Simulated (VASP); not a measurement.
# Si12CO in VASP: notebook

Runs on Si12CO. Level: PBE. Tasks: single point.

Program: VASP 6.6.1. These are calculated values, not measurements. Logs are shortened: lines on timing, memory, paths and dates and some standing lists are left out, and cuts for length are marked.

### 1 The cell of the first run

The cell holds a slab with vacuum, 14 atoms: a = 7.735 Å, b = 5.470 Å, c = 21.724 Å, α = 90.00°, β = 90.00°, γ = 90.00°.

### 2 Single point, PBE

Input file INCAR:

```
  ALGO = Normal
  DIPOL = 0.5 0.5 0.295
  EDIFF = 1E-6
  ENCUT = 520
  GGA = PE
  GGA_COMPAT = F
  IDIPOL = 3
  ISIF = 2
  ISMEAR = 0
  LASPH = T
  LCHARG = T
  LDIPOL = T
  LELF = T
  LREAL = F
  LVACPOTAV = T
  LVHAR = T
  LWAVE = F
  NBANDS = 42
  NELM = 120
  NELMDL = -8
  PREC = Accurate
  SIGMA = 0.05
```

Input file KPOINTS:

```
k-points
0
Gamma
  4 5 1
```

Input file POSCAR:

```
Si12CO
1.0
    7.7350711403      0.0000000000      0.0000000000
    0.0000000000      5.4695212563      0.0000000000
    0.0000000000      0.0000000000     21.7238421161
Si C O
12 1 1
Direct
    0.2500000000      0.0000000000      0.1841294914
    0.7500000000      0.0000000000      0.1841294914
    0.0000000000      0.2500000000      0.1841294914
    0.5000000000      0.2500000000      0.1841294914
    0.0000000000      0.5024402206      0.2710384099
    0.5000000000      0.5024402206      0.2710384099
    0.2500000000      0.7475597794      0.2710384099
    0.7500000000      0.7475597794      0.2710384099
    0.2500000000      0.0098635024      0.3555467801
    0.7500000000      0.0098635024      0.3555467801
    0.0000000000      0.2401364976      0.3555467801
    0.5000000000      0.2401364976      0.3555467801
    0.0000000000      0.0098635024      0.4222937207
   -0.0443714072      0.1460701381      0.4600514922
```

Potentials or basis: VASP PAW PBE potentials, release 64 (Si, C, O).

On the command line:

```
> cat potpaw_PBE.64/Si/POTCAR potpaw_PBE.64/C/POTCAR potpaw_PBE.64/O/POTCAR > POTCAR
> mpirun -np 1 vasp_std > vasp.out
```

OUTCAR:

```text
EDIFF = 1E-6
   ENCUT = 520
   GGA = PE
   ISIF = 2
   ISMEAR = 0
   LASPH = T
   LREAL = F
   NELM = 120
   NELMDL = -8
   PREC = Accurate

 ion  position               nearest neighbor table
   1  0.250  0.000  0.184-   7 2.34   4 2.37   3 2.37
   2  0.750  0.000  0.184-   8 2.34   4 2.37   3 2.37
   3  0.000  0.250  0.184-   5 2.34   2 2.37   1 2.37
   4  0.500  0.250  0.184-   6 2.34   2 2.37   1 2.37
   5  0.000  0.502  0.271-  11 2.33   3 2.34   8 2.35   7 2.35
   6  0.500  0.502  0.271-  12 2.33   4 2.34   8 2.35   7 2.35
   7  0.250  0.748  0.271-   9 2.33   1 2.34   6 2.35   5 2.35
   8  0.750  0.748  0.271-  10 2.33   2 2.34   6 2.35   5 2.35
   9  0.250  0.010  0.356-  11 2.31  12 2.31   7 2.33  13 2.42
  10  0.750  0.010  0.356-  11 2.31  12 2.31   8 2.33  13 2.42
  11  0.000  0.240  0.356-  13 1.92  10 2.31   9 2.31   5 2.33  14 2.35
  12  0.500  0.240  0.356-   9 2.31  10 2.31   6 2.33
  13  0.000  0.010  0.422-  14 1.16  11 1.92   9 2.42  10 2.42
  14  0.956  0.146  0.460-  13 1.16  11 2.35

  LATTYP: Found a simple orthorhombic cell.
 ALAT       =     5.4695212563
 B/A-ratio  =     1.4142135624
 C/A-ratio  =     3.9717995594

  Lattice vectors:

 A1 = (   0.0000000000,  -5.4695212563,   0.0000000000)
 A2 = (   7.7350711403,   0.0000000000,   0.0000000000)
 A3 = (   0.0000000000,   0.0000000000,  21.7238421161)

Analysis of symmetry for initial positions (statically):
=====================================================================
 Subroutine PRICEL returns:
 Original cell was already a primitive cell.

 Routine SETGRP: Setting up the symmetry group for a
 simple orthorhombic supercell.

 Subroutine GETGRP returns: Found  1 space group operations
 (whereof  1 operations were pure point group operations)
 out of a pool of  8 trial point group operations.

The static configuration has the point symmetry C_1 .

Analysis of symmetry for dynamics (positions and initial velocities):
=====================================================================
 Subroutine PRICEL returns:
 Original cell was already a primitive cell.

 Routine SETGRP: Setting up the symmetry group for a
 simple orthorhombic supercell.

 Subroutine GETGRP returns: Found  1 space group operations
 (whereof  1 operations were pure point group operations)
[... 129 lines left out ...]
   IALGO  =     38    algorithm
   IMIX   =      4    mixing-type and parameters
     AMIX     =   0.40;   BMIX     =  1.00
     AMIX_MAG =   1.60;   BMIX_MAG =  1.00
  volume/ion in A,a.u.               =      65.65       443.02
  Fermi-wavevector in a.u.,A,eV,Ry     =   0.651780  1.231685  5.779981  0.424817
  Thomas-Fermi vector in A             =   1.721489
   LORBIT       =      0    0 simple, 1 ext, 2 COOP (PROOUT), +10 PAW based schemes
   GGA     = PE    functional components
   LHFCALC =     F    Hartree Fock is set to
   AEXX    =    0.0000 exact exchange contribution
   IVDW    =     0    specifies the selected vdW correction
   LEPSILON=     F    determine dielectric tensor
   LRPA    =     F    only Hartree local field effects (RPA)
 non-spin polarized calculation
 Gauss-broadening in eV      SIGMA  =   0.05
  energy-cutoff  :      520.00
  volume of cell :      919.07
 maximum number of plane-waves:     24773
 NGX is ok and might be reduce to    60

 dipolmoment           0.000000      0.000000     -0.001798 electrons x Angstroem

 number of electron      57.9999992 magnetization

 dipolmoment           0.000000      0.000000      0.039325 electrons x Angstroem

 Free energy of the ion-electron system (eV)
  ---------------------------------------------------
  ext. energy  EPLUGINS =         0.00000000
  ---------------------------------------------------
  free energy    TOTEN  =       -69.93670001 eV

  energy without entropy =      -69.92343307  energy(sigma->0) =      -69.93006654

 E-fermi :  -1.9241     XC(G=0):  -3.4433

 val. band max:       -1.9355486856   @ k =   0.0000   0.4000   0.0000
 cond. band min:      -1.9145693566   @ k =  -0.2500   0.4000   0.0000
 fundamental gap:      0.0209793290
 Fermi energy:        -1.9241045089

 k-point     1 :       0.0000    0.0000    0.0000
  band No.  band energies     occupation
      1     -26.2652      2.00000
      2     -13.8516      2.00000
      3     -12.7461      2.00000
      4     -11.3220      2.00000
      5     -11.2684      2.00000
      6     -10.8726      2.00000
[... 473 lines left out ...]
     40       1.8042      0.00000
     41       1.9444      0.00000
 [bands above 41 left out]

------------------------ aborting loop because EDIFF is reached ----------------------------------------

  FORCE on cell =-STRESS in cart. coord.  units (eV):
  Direction    XX          YY          ZZ          XY          YZ          ZX
  --------------------------------------------------------------------------------------
  -------------------------------------------------------------------------------------
  Total       -1.5642834      6.2240186      8.5240108     -0.0318830     -0.0198778     -0.4868305
  in kB       -2.7269410     10.8500366     14.8595038     -0.0555800     -0.0346520     -0.8486686
  external PRESSURE =       7.6608664 kB  Pullay stress =       0.0000000 kB

 VOLUME and BASIS-vectors are now :
 -----------------------------------------------------------------------------
  energy-cutoff  :      520.00
  volume of cell :      919.07
      direct lattice vectors                 reciprocal lattice vectors
     7.735071140  0.000000000  0.000000000     0.129281293  0.000000000  0.000000000
     0.000000000  5.469521256  0.000000000     0.000000000  0.182831358  0.000000000
     0.000000000  0.000000000 21.723842116     0.000000000  0.000000000  0.046032373

 POSITION                                       TOTAL-FORCE (eV/Angst)
 -----------------------------------------------------------------------------------
      1.93377      0.00000      4.00000         0.146790      0.478952      0.031892
      5.80130      0.00000      4.00000        -0.158794      0.562904      0.085613
      0.00000      1.36738      4.00000         0.041054     -0.530032      0.261003
      3.86754      1.36738      4.00000        -0.004632     -0.683817     -0.099401
      0.00000      2.74811      5.88800         0.004872      0.447763     -0.102787
      3.86754      2.74811      5.88800         0.055886     -0.008436      0.131823
      1.93377      4.08879      5.88800        -0.168888     -0.190533     -0.288768
      5.80130      4.08879      5.88800         0.086171     -0.165352     -0.238980
      1.93377      0.05395      7.72384        -0.037347     -0.058502      0.191098
      5.80130      0.05395      7.72384         0.068751     -0.421704     -0.438101
      0.00000      1.31343      7.72384         0.008411      1.941138     -3.487670
      3.86754      1.31343      7.72384         0.030745      0.311746      0.392666
      0.00000      0.05395      9.17384         0.330246     -4.047080     -0.767274
      7.39186      0.79893      9.99409        -0.403264      2.362953      4.328885
 -----------------------------------------------------------------------------------
    total drift:                                0.000428     -0.000614      0.000254

  FREE ENERGIE OF THE ION-ELECTRON SYSTEM (eV)
  ---------------------------------------------------
  free  energy   TOTEN  =       -69.9367000116 eV

  energy  without entropy=      -69.9234330690  energy(sigma->0) =      -69.93006654

 vacuum level on the upper side and lower side of the slab         3.057         2.889
```

stdout:

```text
POSCAR found type information on POSCAR SiC O
 POSCAR found :  3 types and      14 ions
 scaLAPACK will be used
 LDA part: xc-table for (Slater+PW92), standard interpolation
 POSCAR, INCAR and KPOINTS ok, starting setup
 FFT: planning ... GRIDC
 FFT: planning ... GRID_SOFT
 FFT: planning ... GRID
 WAVECAR not read
 entering main loop
 -----------------------------------------------------------------------------
|                                                                             |
|           W    W    AA    RRRRR   N    N  II  N    N   GGGG   !!!           |
|           W    W   A  A   R    R  NN   N  II  NN   N  G    G  !!!           |
|           W    W  A    A  R    R  N N  N  II  N N  N  G       !!!           |
|           W WW W  AAAAAA  RRRRR   N  N N  II  N  N N  G  GGG   !            |
|           WW  WW  A    A  R   R   N   NN  II  N   NN  G    G                |
|           W    W  A    A  R    R  N    N  II  N    N   GGGG   !!!           |
|                                                                             |
|     Did not find any points to average over, which means that no vacuum     |
|     field-free region was found. Please increase the size of  your cell     |
|     in the dimension of the dipole correction to obtain accurate            |
|     workfunction values.                                                    |
|                                                                             |
 -----------------------------------------------------------------------------
```

Wall time 19 min (1 thread of Oxide Virtual Turin-like, shared host); peak memory 0.94 GiB.

Results:

```yaml
Free_energy: -69.9367 eV
Largest_force: 4.948 eV/Å
Band_gap_on_the_k_mesh: zero (bands 29 and 30 overlap by 0.18 eV)
```

Forces in eV/Å, atoms in the order of the input:
```
Si   0.147  0.479  0.032
Si  -0.159  0.563  0.086
Si   0.041 -0.530  0.261
Si  -0.005 -0.684 -0.099
Si   0.005  0.448 -0.103
Si   0.056 -0.008  0.132
Si  -0.169 -0.191 -0.289
Si   0.086 -0.165 -0.239
Si  -0.037 -0.059  0.191
Si   0.069 -0.422 -0.438
Si   0.008  1.941 -3.488
Si   0.031  0.312  0.393
C    0.330 -4.047 -0.767
O   -0.403  2.363  4.329
```

### 3 Single point, PBE

Input file INCAR:

```
SYSTEM = Si12CO
PREC = Accurate ; ENCUT = 520
EDIFF = 1E-6 ; ISMEAR = 0
SIGMA = 0.05 ; LREAL = .FALSE.
LASPH = .TRUE. ; NELM = 120
ALGO = Normal ; ISIF = 2
LWAVE = .FALSE. ; LCHARG = .FALSE.
LDIPOL = .TRUE. ; IDIPOL = 3
DIPOL = 0.5 0.5 0.295 ; GGA = PE
NBANDS = 42 ; GGA_COMPAT = .FALSE.
NELMDL = -8
```

Input file KPOINTS:

```
regular mesh
0
G
  4 5 1
  0 0 0
```

Edit POSCAR of step 2 so:

```diff
@@ -21,2 +21,2 @@
     0.0000000000      0.0098635024      0.4222937207
-   -0.0443714072      0.1460701381      0.4600514922
+   -0.1055948929      0.0236231668      0.4600514922
```

Potentials or basis: VASP PAW PBE potentials, release 64 (Si, C, O).

On the command line:

```
> cat potpaw_PBE.64/Si/POTCAR potpaw_PBE.64/C/POTCAR potpaw_PBE.64/O/POTCAR > POTCAR
> mpirun -np 1 vasp_std > vasp.out
```

Wall time 25 min (1 thread of Oxide Virtual Turin-like, shared host); peak memory 0.94 GiB.

Results (log left out):

* Free energy: -70.0541 eV
* Largest force: 4.754 eV/Å
* Band gap on the k mesh: zero (bands 29 and 30 overlap by 0.19 eV)

Forces on the atoms (eV/Å):
```
Si   0.118  0.632  0.125
Si  -0.091  0.632  0.069
Si  -0.014 -0.828  0.346
Si   0.012 -0.603 -0.068
Si  -0.163  0.558 -0.337
Si  -0.006 -0.051 -0.082
Si   0.054 -0.249 -0.332
Si   0.039 -0.214 -0.134
Si  -0.200 -0.051 -0.090
Si  -0.504 -0.369 -1.242
Si   0.795  0.864 -1.757
Si   0.099  0.170  0.407
C    1.560  0.569 -1.218
O   -1.699 -1.063  4.311
```

Levels at points of the mesh, in eV from the Fermi level:
```csv
k point,band 25,band 26,band 27,band 28,band 29,band 30,band 31,band 32,band 33,band 34
"(0.00, 0.00, 0.00)",-1.08,-0.81,-0.69,-0.39,-0.18,0.11,0.23,0.39,1.07,1.58
"(0.50, 0.00, 0.00)",-1.39,-0.81,-0.75,-0.50,-0.21,-0.14,0.62,0.82,1.27,1.91
```

### 4 Single point, PBE

Input file INCAR:

```
ALGO = Normal
DIPOL = 0.5 0.5 0.295
EDIFF = 1E-6
ENCUT = 520
GGA = PE
GGA_COMPAT = False
IDIPOL = 3
ISIF = 2
ISMEAR = 0
LASPH = True
LCHARG = False
LDIPOL = True
LREAL = False
LWAVE = False
NBANDS = 42
NELM = 120
NELMDL = -8
PREC = Accurate
SIGMA = 0.05
```

Input file KPOINTS:

```
k-points
0
Gamma
  4 5 1
```

Edit POSCAR of step 3 so:

```diff
@@ -21,2 +21,2 @@
     0.0000000000      0.0098635024      0.4222937207
-   -0.1055948929      0.0236231668      0.4600514922
+   -0.0612234856     -0.1125834689      0.4600514922
```

Potentials or basis: VASP PAW PBE potentials, release 64 (Si, C, O).

On the command line:

```
> cat potpaw_PBE.64/Si/POTCAR potpaw_PBE.64/C/POTCAR potpaw_PBE.64/O/POTCAR > POTCAR
> mpirun -np 1 vasp_std > vasp.out
```

OUTCAR:

```text
EDIFF = 1E-6
   ENCUT = 520
   GGA = PE
   ISIF = 2
   ISMEAR = 0
   LASPH = True
   LREAL = False
   NELM = 120
   NELMDL = -8
   PREC = Accurate

 ion  position               nearest neighbor table
   1  0.250  0.000  0.184-   7 2.34   4 2.37   3 2.37
   2  0.750  0.000  0.184-   8 2.34   4 2.37   3 2.37
   3  0.000  0.250  0.184-   5 2.34   2 2.37   1 2.37
   4  0.500  0.250  0.184-   6 2.34   2 2.37   1 2.37
   5  0.000  0.502  0.271-  11 2.33   3 2.34   8 2.35   7 2.35
   6  0.500  0.502  0.271-  12 2.33   4 2.34   8 2.35   7 2.35
   7  0.250  0.748  0.271-   9 2.33   1 2.34   6 2.35   5 2.35
   8  0.750  0.748  0.271-  10 2.33   2 2.34   6 2.35   5 2.35
   9  0.250  0.010  0.356-  11 2.31  12 2.31   7 2.33  13 2.42
  10  0.750  0.010  0.356-  11 2.31  12 2.31   8 2.33  13 2.42
  11  0.000  0.240  0.356-  13 1.92  10 2.31   9 2.31   5 2.33
  12  0.500  0.240  0.356-   9 2.31  10 2.31   6 2.33
  13  0.000  0.010  0.422-  14 1.16  11 1.92   9 2.42  10 2.42
  14  0.939  0.887  0.460-  13 1.16

  LATTYP: Found a simple orthorhombic cell.
 ALAT       =     5.4695212563
 B/A-ratio  =     1.4142135624
[... 693 lines left out ...]
  FORCE on cell =-STRESS in cart. coord.  units (eV):
  Direction    XX          YY          ZZ          XY          YZ          ZX
  --------------------------------------------------------------------------------------
  -------------------------------------------------------------------------------------
  Total       -0.1517014      3.4171200      3.9204872      0.1553447     -2.3211704      0.5970536
  in kB       -0.2644539      5.9569032      6.8343995      0.2708051     -4.0463864      1.0408153
  external PRESSURE =       4.1756163 kB  Pullay stress =       0.0000000 kB

 VOLUME and BASIS-vectors are now :
 -----------------------------------------------------------------------------
  energy-cutoff  :      520.00
  volume of cell :      919.07
      direct lattice vectors                 reciprocal lattice vectors
     7.735071140  0.000000000  0.000000000     0.129281293  0.000000000  0.000000000
     0.000000000  5.469521256  0.000000000     0.000000000  0.182831358  0.000000000
     0.000000000  0.000000000 21.723842116     0.000000000  0.000000000  0.046032373

 POSITION                                       TOTAL-FORCE (eV/Angst)
 -----------------------------------------------------------------------------------
      1.93377      0.00000      4.00000         0.105169      0.758331      0.192341
      5.80130      0.00000      4.00000        -0.085186      0.645102      0.158464
      0.00000      1.36738      4.00000        -0.027580     -0.628560      0.262691
      3.86754      1.36738      4.00000        -0.013915     -0.649805     -0.163350
      0.00000      2.74811      5.88800        -0.193042      0.637216     -0.754735
      3.86754      2.74811      5.88800        -0.013037     -0.021265     -0.029566
      1.93377      4.08879      5.88800         0.096675     -0.174459     -0.121010
      5.80130      4.08879      5.88800         0.007318     -0.152743     -0.024283
      1.93377      0.05395      7.72384        -0.122434     -0.204958     -0.194438
      5.80130      0.05395      7.72384        -0.601496     -0.259488     -1.101124
      0.00000      1.31343      7.72384         0.434819     -0.178288      0.009379
      3.86754      1.31343      7.72384         0.006995      0.212566      0.367495
      0.00000      0.05395      9.17384         0.722597      1.666670     -0.953588
      7.26150      4.85374      9.99409        -0.316882     -1.650319      2.351724
 -----------------------------------------------------------------------------------
    total drift:                                0.000583      0.000135      0.000360

  FREE ENERGIE OF THE ION-ELECTRON SYSTEM (eV)
  ---------------------------------------------------
  free  energy   TOTEN  =       -70.9913459916 eV

  energy  without entropy=      -70.9853793452  energy(sigma->0) =      -70.98836267

 vacuum level on the upper side and lower side of the slab         3.012         2.767
```

OSZICAR:

```text
N       E                     dE             d eps       ncg     rms          rms(c)
DAV:   1     0.352896844287E+03    0.35290E+03   -0.17980E+04   932   0.973E+02
DAV:   2    -0.192359283682E+02   -0.37213E+03   -0.36163E+03  1358   0.189E+02
DAV:   3    -0.710023194368E+02   -0.51766E+02   -0.50705E+02  1152   0.713E+01
[... 23 lines left out ...]
DAV:  27    -0.709913376116E+02   -0.54544E-05   -0.16050E-07   752   0.127E-03    0.557E-04
DAV:  28    -0.709913423100E+02   -0.46984E-05   -0.16168E-07   704   0.128E-03    0.331E-04
DAV:  29    -0.709913442431E+02   -0.19331E-05   -0.64574E-08   632   0.644E-04    0.236E-04
DAV:  30    -0.709913452534E+02   -0.10102E-05   -0.24928E-08   640   0.428E-04    0.107E-04
DAV:  31    -0.709913459916E+02   -0.73821E-06   -0.29540E-08   638   0.396E-04
   1 F= -.70991346E+02 E0= -.70988363E+02  d E =-.596665E-02
```

Wall time 25 min (1 thread of Oxide Virtual Turin-like, shared host); peak memory 0.94 GiB.

What came out:

```
Free energy            : -70.9913 eV
Largest force          : 2.890 eV/Å
Band gap on the k mesh : zero (bands 29 and 30 overlap by 0.19 eV)
```

Forces in eV/Å, atoms in the order of the input:
```
Si   0.105  0.758  0.192
Si  -0.085  0.645  0.158
Si  -0.028 -0.629  0.263
Si  -0.014 -0.650 -0.163
Si  -0.193  0.637 -0.755
Si  -0.013 -0.021 -0.030
Si   0.097 -0.174 -0.121
Si   0.007 -0.153 -0.024
Si  -0.122 -0.205 -0.194
Si  -0.601 -0.259 -1.101
Si   0.435 -0.178  0.009
Si   0.007  0.213  0.367
C    0.723  1.667 -0.954
O   -0.317 -1.650  2.352
```

(Continued in part 2 of 2.)

The gap in the log of VASP goes by the Fermi energy; the results here count the filled bands.